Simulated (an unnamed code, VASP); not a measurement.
## FeS2 in VASP and in the unnamed code

```
Fe S
1.0
     4.48292    0.00000    0.00000
     0.00000    5.46312    0.00000
     0.00000    0.00000    3.42308
Fe S
2 4
Direct
  0.50000 0.50000 0.50000
  0.00000 0.00000 0.00000
  0.29376 0.87518 0.50000
  0.70624 0.12482 0.50000
  0.20624 0.37518 0.00000
  0.79376 0.62482 0.00000
```

Alike in both runs: task single point; functional PBE; k mesh 6 × 4 × 6; no spin polarisation.

|  | VASP | unnamed code |
| --- | --- | --- |
| version | VASP 6.6.1 | unnamed code |
| potentials or method | VASP PAW PBE potentials, release 64 (Fe, S) | plane waves, PAW |
| plane-wave cutoff (eV) | 600 | 420 |
| occupations | gaussian, width 0.01 eV | fixed |
| valence electrons in the cell | 40 | 56 |

```tsv
	VASP	unnamed code	unnamed code less VASP
gap on the k mesh at the Fermi level (eV)	0.81	0.83	+0.022
pressure (GPa)	-4.1	-4.2	-0.12
traceless stress, the component that is largest in VASP (GPa)	-0.12	-0.14	-0.020
rms of the force components (eV/Å)	0.017	0.022	+0.0054
```

Atom by atom the forces differ by 0.029 eV/Å (rms over components). VASP's potentials hold 40 valence electrons a cell and the unnamed code's 56, so a difference there can come from the potentials and not from the codes.

Cost of the runs:

- unnamed code: 4.6 s of wall time on 2 threads of an Arm Neoverse V1, started by `dft run input.yaml --threads 2 --pin off --max-ram 3686MiB --backend cpu --events-out ev --progress --plain --runs-dir out`.

Each run was timed once on a shared host, so it is rough. A run may also have computed things that aren't shown. The unnamed code was a development build. These times show the scale of the cost.
